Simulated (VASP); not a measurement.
LiNbO3:

```
Li Nb O
1.0
     2.60600    1.50457    4.78533
    -2.60600    1.50457    4.78533
     0.00000   -3.00915    4.78533
Li Nb O
2 2 6
Direct
  0.37900 0.37900 0.37900
  0.62100 0.62100 0.62100
  0.14570 0.14570 0.14570
  0.85430 0.85430 0.85430
  0.54600 0.94300 0.22500
  0.22500 0.54600 0.94300
  0.94300 0.22500 0.54600
  0.45400 0.05700 0.77500
  0.77500 0.45400 0.05700
  0.05700 0.77500 0.45400
```

```yaml
Program: VASP 6.6.1
Task: relaxation of cell and atoms
Functional: PBE
Dispersion: D3(BJ)
Potentials_or_basis: VASP PAW PBE potentials, release 64 (Li_sv, Nb_sv, O)
Cutoff: 600 eV
k_mesh: 6 × 6 × 6
Occupations: gaussian, width 0.1 eV
Spin: no spin polarisation
```

At the start: pressure 2.0 GPa; volume 11.26 Å³/atom.

**Question.** How do energy, volume and symmetry change on relaxing?

**Answer.** Over 19 steps the energy falls by 43.9 meV/atom and the volume is 10.97 Å³/atom (-2.6 %); space group R-3 (No. 148, to 0.1 Å) before and after.

Step by step:
```
step  energy change (eV)  largest force (eV/Å)  pressure (GPa)  volume (Å³)
   1              0.0000                1.0667            2.04       112.58
   2             -0.1998                0.5833           -4.08       114.92
   3             -0.2001                0.5931           -4.27       115.02
   4             -0.2079                0.7527            4.70       111.42
   5             -0.2682                0.3519            0.12       113.11
   6             -0.3015                0.3368           -0.03       112.73
   7             -0.3558                0.2709           -0.26       111.58
   8             -0.3580                0.2519           -0.30       111.27
   9             -0.3867                0.2577           -0.24       110.39
  10             -0.4090                0.2784            0.08       108.34
  11             -0.4195                0.1303            1.94       107.71
  12             -0.4199                0.1240            1.68       107.80
  13             -0.4303                0.1365           -0.54       109.18
  14             -0.4304                0.1318           -0.38       109.08
  15             -0.4351                0.1373            0.31       109.27
  16             -0.4352                0.1538            0.41       109.30
  17             -0.4387                0.0717           -0.29       109.86
  18             -0.4388                0.0585           -0.44       109.96
  19             -0.4393                0.0478            0.27       109.67
```

Final structure:
```yaml
crystal:
  lattice:
    - [2.59527, 1.49838, 4.70028]
    - [-2.59527, 1.49838, 4.70028]
    - [0.00000, -2.99676, 4.70028]
  atoms:
    - { symbol: Li, position: [0.35629, 0.35629, 0.35629] }
    - { symbol: Li, position: [0.64371, 0.64371, 0.64371] }
    - { symbol: Nb, position: [0.14321, 0.14321, 0.14321] }
    - { symbol: Nb, position: [0.85679, 0.85679, 0.85679] }
    - { symbol: O, position: [0.56160, 0.95483, 0.21949] }
    - { symbol: O, position: [0.21949, 0.56160, 0.95483] }
    - { symbol: O, position: [0.95483, 0.21949, 0.56160] }
    - { symbol: O, position: [0.43840, 0.04517, 0.78051] }
    - { symbol: O, position: [0.78051, 0.43840, 0.04517] }
    - { symbol: O, position: [0.04517, 0.78051, 0.43840] }
```

Caveat: the cutoff is under 1.25 times the usual one of these potentials, so pressure, stress and relaxed cells hold a basis-set (Pulay) error; the relaxation stopped at a loose force limit of 0.05 eV/Å, so its end isn't a converged minimum.

The PBE+D3(BJ) cell relaxation behind this (10 atoms in its input) took 33 min of wall time on one MPI rank of Intel Xeon 6975P-C (Granite Rapids). The command was `mpirun -np 1 vasp_std > vasp.out`. The host was shared, so the time is rough.
